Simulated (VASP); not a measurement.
Sn2Sb4Pb: single point with PBEsol

Sn2Sb4Pb:

```
Sn Sb Pb
1.0
     4.40099   -0.00328   -0.00644
    -0.00474    1.02695   10.92797
    -0.00954   -3.31648   11.31479
Sn Sb Pb
2 4 1
Direct
  0.00681 0.39098 0.77205
  0.50695 0.65001 0.24142
  0.00459 0.12207 0.76466
  0.50659 0.87085 0.29210
  0.00773 0.67925 0.76127
  0.50763 0.20964 0.22464
  0.00804 0.39519 0.27015
```

| Property | Result |
| --- | --- |
| Program | VASP 6.6.1 |
| Task | single point |
| Functional | PBEsol |
| Potentials or basis | VASP PAW PBE potentials, release 64 (Sn_d, Sb, Pb_d) |
| Cutoff | 520 eV |
| k mesh | 4 × 4 × 4 |
| Occupations | fermi-dirac, width 0.05 eV |
| Spin | no spin polarisation |

| Item | Value |
| --- | --- |
| Pressure | 0.0 GPa |
| Largest force | 0.020 eV/Å |
| Band gap on the k mesh | zero (bands 31 and 32 overlap by 1.89 eV) |

Forces in eV/Å, atoms in the order of the input:
```
Sn   0.000 -0.001  0.001
Sn  -0.001 -0.001 -0.007
Sb   0.001  0.002 -0.005
Sb   0.000  0.000 -0.009
Sb  -0.001  0.020  0.004
Sb   0.001 -0.018  0.008
Pb   0.000 -0.002  0.008
```

Levels at points of the mesh, in eV from the Fermi level:
| k point | band 27 | band 28 | band 29 | band 30 | band 31 | band 32 | band 33 | band 34 | band 35 | band 36 |
| --- | --- | --- | --- | --- | --- | --- | --- | --- | --- | --- |
| (0.00, 0.00, 0.00) | -2.31 | -1.60 | -1.57 | -0.56 | -0.14 | 0.73 | 1.92 | 1.98 | 2.12 | 2.55 |
| (0.50, 0.00, 0.00) | -0.91 | -0.58 | -0.46 | -0.22 | 0.18 | 0.25 | 0.29 | 0.71 | 0.99 | 1.40 |
| (0.00, 0.50, 0.00) | -0.74 | -0.59 | -0.56 | -0.24 | -0.18 | -0.11 | 0.41 | 0.49 | 0.72 | 0.99 |
| (0.50, 0.50, 0.00) | -3.50 | -3.34 | -3.23 | -3.21 | 0.31 | 0.65 | 0.86 | 1.19 | 2.00 | 2.21 |
| (0.00, 0.00, 0.50) | -0.78 | -0.52 | -0.47 | -0.31 | 0.08 | 0.24 | 0.47 | 0.66 | 0.79 | 1.34 |
| (0.50, 0.00, 0.50) | -3.37 | -2.72 | -2.30 | -2.07 | -1.89 | -1.58 | 1.15 | 2.78 | 3.13 | 3.90 |
| (0.00, 0.50, 0.50) | -2.58 | -2.49 | -1.36 | -1.27 | -0.38 | 1.75 | 1.78 | 1.79 | 2.09 | 2.76 |
| (0.50, 0.50, 0.50) | -0.99 | -0.76 | -0.57 | -0.13 | -0.04 | 0.15 | 0.44 | 0.75 | 0.87 | 1.28 |

It took 7.7 min on 1 thread of Intel(R) Xeon(R) Platinum 8488C (Sapphire Rapids), with other jobs on the host, peak memory 0.74 GiB.

Caveat: the k points lie up to 0.36 Å⁻¹ apart, too coarse for converged energies and pressures of a metal; the PAW data sets were made with another functional, which shifts forces and pressure a little; spin-orbit coupling is left out, which moves the levels of the heavy elements.
